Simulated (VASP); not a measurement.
# H5Pt2 (P4mm) in VASP: further runs

The runs below take H5Pt2 through single point, relaxation of cell and atoms, with PBE.

Everything below comes from runs of VASP 6.6.1. Logs are shortened: lines on timing, memory, paths and dates and some standing lists are left out, and cuts for length are marked.

## 1. The cell of the first run

It takes space group P4mm (No. 99, tetragonal). Conventional cell: a = 3.988 Å, b = 3.988 Å, c = 4.082 Å, α = 90.00°, β = 90.00°, γ = 90.00°. Within 2.3 Å of H (site symmetry m) lie 2 Pt at 1.72 Å and 5 H at 1.96 to 2.26 Å. Within 2.8 Å of H (site symmetry 4mm) lie 4 Pt at 2.13 Å and 8 H at 2.26 to 2.73 Å. Within 2.3 Å of Pt (site symmetry 2mm) lie 6 H at 1.72 to 2.13 Å.

The cell was generated, and may not be a known phase.

## 2. Single point, PBE

The input, INCAR:

```
SYSTEM = H5Pt2
ALGO     = Normal         ! electronic algorithm
EDIFF    = 1E-7           ! SCF threshold, eV
ENCUT    = 520            ! plane-wave cutoff, eV
GGA      = PE             ! functional
ISIF     = 2              ! what is computed and relaxed
ISMEAR   = 0              ! smearing method
LASPH    = .TRUE.         ! aspherical terms in the spheres
LCHARG   = .TRUE.         ! write CHGCAR
LELF     = .TRUE.         ! ELF
LREAL    = .FALSE.        ! projectors in reciprocal space
LVHAR    = .TRUE.       
LWAVE    = .FALSE.        ! write WAVECAR
NBANDS   = 22             ! bands
NELM     = 80             ! most SCF steps
PREC     = Accurate       ! precision mode
SIGMA    = 0.1            ! smearing width, eV
```

The input, KPOINTS:

```
k-points
0
G
  10 10 10
  0 0 0
```

The input, POSCAR:

```
H5Pt2
1.0
    3.9876422694      0.0000000000      0.0000000000
    0.0000000000      3.9876422694      0.0000000000
    0.0000000000      0.0000000000      4.0821020344
H Pt
5 2
Direct
    0.7537341632      0.7537341632      0.8839261344
    0.2462658368      0.2462658368      0.8839261344
    0.2462658368      0.7537341632      0.8839261344
    0.7537341632      0.2462658368      0.8839261344
    0.5000000000      0.5000000000      0.3138611175
    0.5000000000      0.0000000000      0.1270143973
    0.0000000000      0.5000000000      0.1270143973
```

Potentials or basis: VASP PAW PBE potentials, release 64 (H, Pt).

Started as:

```bash
> cat potpaw_PBE.64/H/POTCAR potpaw_PBE.64/Pt/POTCAR > POTCAR
> mpirun -np 1 vasp_std > vasp.out
```

OUTCAR:

```text
SYSTEM = H5Pt2
   EDIFF = 1E-7
   ENCUT = 520
   GGA = PE
   ISIF = 2
   ISMEAR = 0
   LASPH = .TRUE.
   LREAL = .FALSE.
   NELM = 80
   PREC = Accurate

 ion  position               nearest neighbor table
   1  0.754  0.754  0.884-   6 1.72   7 1.72
   2  0.246  0.246  0.884-   6 1.72   7 1.72
   3  0.246  0.754  0.884-   6 1.72   7 1.72
   4  0.754  0.246  0.884-   6 1.72   7 1.72
   5  0.500  0.500  0.314-   6 2.13   7 2.13   6 2.13   7 2.13
   6  0.500  0.000  0.127-   1 1.72   2 1.72   3 1.72   4 1.72   5 2.13   5 2.13   7 2.82   7 2.82
                             7 2.82   7 2.82
   7  0.000  0.500  0.127-   1 1.72   2 1.72   3 1.72   4 1.72   5 2.13   5 2.13   6 2.82   6 2.82
                             6 2.82   6 2.82

  LATTYP: Found a simple tetragonal cell.
 ALAT       =     3.9876422694
 C/A-ratio  =     1.0236881241

  Lattice vectors:

 A1 = (   3.9876422694,   0.0000000000,   0.0000000000)
 A2 = (   0.0000000000,   3.9876422694,   0.0000000000)
 A3 = (   0.0000000000,   0.0000000000,   4.0821020344)

Analysis of symmetry for initial positions (statically):
=====================================================================
 Subroutine PRICEL returns:
 Original cell was already a primitive cell.

 Routine SETGRP: Setting up the symmetry group for a
 simple tetragonal supercell.

 Subroutine GETGRP returns: Found  8 space group operations
 (whereof  8 operations were pure point group operations)
 out of a pool of 16 trial point group operations.

The static configuration has the point symmetry C_4v.

Analysis of symmetry for dynamics (positions and initial velocities):
=====================================================================
 Subroutine PRICEL returns:
 Original cell was already a primitive cell.

 Routine SETGRP: Setting up the symmetry group for a
 simple tetragonal supercell.

 Subroutine GETGRP returns: Found  8 space group operations
 (whereof  8 operations were pure point group operations)
 out of a pool of 16 trial point group operations.

The dynamic configuration has the point symmetry C_4v.

 Subroutine INISYM returns: Found  8 space group operations
 (whereof  8 operations are pure point group operations),
 and found     1 'primitive' translations

----------------------------------------------------------------------------------------

                                     Primitive cell

  volume of cell :      64.9107

  direct lattice vectors                    reciprocal lattice vectors
     3.987642269  0.000000000  0.000000000     0.250774752  0.000000000  0.000000000
     0.000000000  3.987642269  0.000000000     0.000000000  0.250774752  0.000000000
     0.000000000  0.000000000  4.082102034     0.000000000  0.000000000  0.244971829

  length of vectors
     3.987642269  3.987642269  4.082102034     0.250774752  0.250774752  0.244971829

  position of ions in fractional coordinates (direct lattice)
     0.753734163  0.753734163  0.883926134
     0.246265837  0.246265837  0.883926134
     0.246265837  0.753734163  0.883926134
     0.753734163  0.246265837  0.883926134
     0.500000000  0.500000000  0.313861117
     0.500000000  0.000000000  0.127014397
     0.000000000  0.500000000  0.127014397

  ion indices of the primitive-cell ions
   primitive index   ion index
                 1           1
                 2           2
                 3           3
                 4           4
                 5           5
                 6           6
                 7           7

----------------------------------------------------------------------------------------

 KPOINTS: k-points

Automatic generation of k-mesh.
 Grid dimensions read from file:
 generate k-points for:   10   10   10

 Generating k-lattice:

  Cartesian coordinates                     Fractional coordinates (reciprocal lattice)
     0.025077475  0.000000000  0.000000000     0.100000000  0.000000000  0.000000000
     0.000000000  0.025077475  0.000000000     0.000000000  0.100000000  0.000000000
     0.000000000  0.000000000  0.024497183     0.000000000  0.000000000  0.100000000

  Length of vectors
     0.025077475  0.025077475  0.024497183

  Shift w.r.t. Gamma in fractional coordinates (k-lattice)
     0.000000000  0.000000000  0.000000000

 Subroutine IBZKPT returns following result:
 ===========================================

 Found    126 irreducible k-points:

 Following reciprocal coordinates:
            Coordinates               Weight
  0.000000  0.000000  0.000000      1.000000
  0.100000  0.000000  0.000000      4.000000
  0.200000  0.000000  0.000000      4.000000
  0.300000  0.000000  0.000000      4.000000
  0.400000  0.000000  0.000000      4.000000
  0.500000  0.000000  0.000000      2.000000
[... 16 lines left out ...]
  0.100000  0.000000  0.100000      8.000000
  0.200000  0.000000  0.100000      8.000000
 [... further k-points ...]
   k-points           NKPTS =    126   k-points in BZ     NKDIM =    126   number of bands    NBANDS=     22
   number of dos      NEDOS =    301   number of ions     NIONS =      7
   total plane-waves  NPLWV =  27000
   dimension x,y,z NGX =    30 NGY =   30 NGZ =   30
   dimension x,y,z NGXF=    60 NGYF=   60 NGZF=   60
   ions per type =               5   2
   NGX,Y,Z   is equivalent  to a cutoff of  12.51, 12.51, 12.22 a.u.
   NGXF,Y,Z  is equivalent  to a cutoff of  25.01, 25.01, 24.44 a.u.
 SYSTEM =  H5Pt2
   PREC   = accura    normal or accurate (medium, high low for compatibility)
   ISTART =      0    job   : 0-new  1-cont  2-samecut
   ICHARG =      2    charge: 1-file 2-atom 10-const
   ISPIN  =      1    spin polarized calculation?
   LNONCOLLINEAR =      F non collinear calculations
   LSORBIT =      F    spin-orbit coupling
   LASPH  =      T    aspherical Exc in radial PAW
   ENCUT  =  520.0 eV  38.22 Ry    6.18 a.u.   7.41  7.41  7.59*2*pi/ulx,y,z
   NELM   =     80;   NELMIN=  2; NELMDL= -5     # of ELM steps
   EDIFF  = 0.1E-06   stopping-criterion for ELM
   LREAL  =      F    real-space projection
   EDIFFG = 0.1E-05   stopping-criterion for IOM
   NSW    =      0    number of steps for IOM
   IBRION =     -1    ionic relax: 0-MD 1-quasi-New 2-CG
   NFREE  =      0    steps in history (QN), initial steepest desc. (CG)
   ISIF   =      2    stress and relaxation
   ISYM   =      2    0-nonsym 1-usesym 2-fastsym
   POTIM  = 0.5000    time-step for ionic-motion
   TEBEG  =    0.0;   TEEND  =   0.0 temperature during run
   PSTRESS=    0.0 pullay stress
   NELECT =      25.0000    total number of electrons
   NUPDOWN=      -1.0000    fix difference up-down
   EMIN   =  10.00;   EMAX   =-10.00  energy-range for DOS
   EFERMI =   0.00;   METHOD = LEGACY
   ISMEAR =     0;   SIGMA  =   0.10  broadening in eV -4-tet -1-fermi 0-gaus
   EFERMI_NEDOS =   21; number of points for ismear=-14 and -15
   IALGO  =     38    algorithm
   IMIX   =      4    mixing-type and parameters
     AMIX     =   0.40;   BMIX     =  1.00
     AMIX_MAG =   1.60;   BMIX_MAG =  1.00
  volume/ion in A,a.u.               =       9.27        62.58
  Fermi-wavevector in a.u.,A,eV,Ry     =   1.191103  2.250859 19.302953  1.418727
  Thomas-Fermi vector in A             =   2.327173
   LORBIT       =      0    0 simple, 1 ext, 2 COOP (PROOUT), +10 PAW based schemes
   GGA     = PE    functional components
   LHFCALC =     F    Hartree Fock is set to
   AEXX    =    0.0000 exact exchange contribution
   IVDW    =     0    specifies the selected vdW correction
   LEPSILON=     F    determine dielectric tensor
   LRPA    =     F    only Hartree local field effects (RPA)
 non-spin polarized calculation
 Gauss-broadening in eV      SIGMA  =   0.10
  energy-cutoff  :      520.00
  volume of cell :       64.91
 maximum number of plane-waves:      1787
 NGX is ok and might be reduce to    30

 number of electron      25.0000003 magnetization

 Free energy of the ion-electron system (eV)
  ---------------------------------------------------
  ext. energy  EPLUGINS =         0.00000000
  ---------------------------------------------------
  free energy    TOTEN  =       -27.33749855 eV

  energy without entropy =      -27.33101526  energy(sigma->0) =      -27.33425691

 E-fermi :   4.6449     XC(G=0): -10.2477

 val. band max:        4.6259987531   @ k =   0.5000   0.4000   0.3000
 cond. band min:       4.6485787478   @ k =   0.3000   0.1000   0.2000
 fundamental gap:      0.0225799947
 Fermi energy:         4.6449494234

 k-point     1 :       0.0000    0.0000    0.0000
  band No.  band energies     occupation
      1      -6.5091      2.00000
      2      -2.8814      2.00000
      3      -2.3120      2.00000
      4      -2.0486      2.00000
      5      -2.0486      2.00000
      6      -0.3308      2.00000
[... 14 lines left out ...]
     21      15.8083      0.00000
     22      16.5608      0.00000

 k-point     2 :       0.1000    0.0000    0.0000
  band No.  band energies     occupation
      1      -6.4010      2.00000
      2      -2.8257      2.00000
      3      -2.3342      2.00000
      4      -2.0215      2.00000
      5      -2.0157      2.00000
      6      -0.2764      2.00000
[... 14 lines left out ...]
     21      15.9015      0.00000
     22      16.0592      0.00000

 k-point     3 :       0.2000    0.0000    0.0000
  band No.  band energies     occupation
      1      -6.0834      2.00000
      2      -2.6644      2.00000
      3      -2.4990      2.00000
      4      -1.9283      2.00000
      5      -1.8725      2.00000
      6      -0.1168      2.00000
[... 14 lines left out ...]
     21      15.3423      0.00000
     22      15.7494      0.00000
[... 476 lines left out ...]
 k-point    23 :       0.1000    0.0000    0.1000
  band No.  band energies     occupation
      1      -6.3556      2.00000
      2      -2.8218      2.00000
      3      -2.3434      2.00000
      4      -2.0468      2.00000
      5      -2.0389      2.00000
      6      -0.2766      2.00000
[... 14 lines left out ...]
     21      15.5879      0.00000
     22      16.0292      0.00000

 k-point    24 :       0.2000    0.0000    0.1000
  band No.  band energies     occupation
      1      -6.0384      2.00000
      2      -2.6603      2.00000
      3      -2.5058      2.00000
      4      -1.9488      2.00000
      5      -1.9017      2.00000
      6      -0.1229      2.00000
[... 14 lines left out ...]
     21      15.4630      0.00000
     22      15.8532      0.00000

 [... further k-points ...]
[... 5 lines left out ...]
  --------------------------------------------------------------------------------------
  -------------------------------------------------------------------------------------
  Total       -0.0580240     -0.0580240      0.0001601      0.0000000      0.0000000     -0.0000000
  in kB       -1.4321952     -1.4321952      0.0039514      0.0000000      0.0000000     -0.0000000
  external PRESSURE =      -0.9534797 kB  Pullay stress =       0.0000000 kB

 VOLUME and BASIS-vectors are now :
 -----------------------------------------------------------------------------
  energy-cutoff  :      520.00
  volume of cell :       64.91
      direct lattice vectors                 reciprocal lattice vectors
     3.987642269  0.000000000  0.000000000     0.250774752  0.000000000  0.000000000
     0.000000000  3.987642269  0.000000000     0.000000000  0.250774752  0.000000000
     0.000000000  0.000000000  4.082102034     0.000000000  0.000000000  0.244971829

 POSITION                                       TOTAL-FORCE (eV/Angst)
 -----------------------------------------------------------------------------------
      3.00562      3.00562      3.60828        -0.000015     -0.000015     -0.019381
      0.98202      0.98202      3.60828         0.000015      0.000015     -0.019381
      0.98202      3.00562      3.60828         0.000015     -0.000015     -0.019381
      3.00562      0.98202      3.60828        -0.000015      0.000015     -0.019381
      1.99382      1.99382      1.28121         0.000000      0.000000     -0.001812
      1.99382      0.00000      0.51849         0.000000      0.000000      0.039668
      0.00000      1.99382      0.51849         0.000000      0.000000      0.039668
 -----------------------------------------------------------------------------------
    total drift:                                0.000000      0.000000      0.000623

  FREE ENERGIE OF THE ION-ELECTRON SYSTEM (eV)
  ---------------------------------------------------
  free  energy   TOTEN  =       -27.3374985529 eV

  energy  without entropy=      -27.3310152574  energy(sigma->0) =      -27.33425691
```

It took 61 s on 1 thread of Intel Xeon 6975P-C (Granite Rapids), shared host; peak memory 0.28 GiB.

What came out:

```
Free energy            : -27.3375 eV
Pressure               : -0.1 GPa
Largest force          : 0.040 eV/Å
Band gap on the k mesh : zero (an odd number of electrons rules out a gap without spin polarisation)
```

Forces in eV/Å, atoms in the order of the input:
```
H    0.000  0.000 -0.019
H    0.000  0.000 -0.019
H    0.000  0.000 -0.019
H    0.000  0.000 -0.019
H    0.000  0.000 -0.002
Pt   0.000  0.000  0.040
Pt   0.000  0.000  0.040
```

Stress tensor (GPa, compression positive):
```
-0.14  0.00  0.00
 0.00 -0.14  0.00
 0.00  0.00  0.00
```

Levels at points of the mesh, in eV from the Fermi level:
```tsv
k point	band 10	band 11	band 12	band 13	band 14	band 15
(0.00, 0.00, 0.00)	-1.70	-1.66	-0.77	-0.31	-0.31	4.92
(0.50, 0.00, 0.00)	-3.62	-3.45	-3.16	1.88	3.74	3.85
(0.50, 0.50, 0.00)	-2.49	-2.36	-2.12	0.32	0.32	4.04
(0.00, 0.00, 0.50)	-2.32	-1.69	-0.76	0.55	0.55	4.10
(0.50, 0.00, 0.50)	-3.18	-2.94	-2.81	0.15	1.10	4.48
(0.50, 0.50, 0.50)	-2.55	-2.42	-1.29	-0.45	-0.45	2.24
```

Caveat: spin-orbit coupling is left out, which moves the levels of the heavy elements; an odd number of electrons without spin polarisation forces a metal; a magnetic or distorted state may lie lower.

(Part 1 of 2 ends here.)

The gap in the log of VASP goes by the Fermi energy; the results here count the filled bands.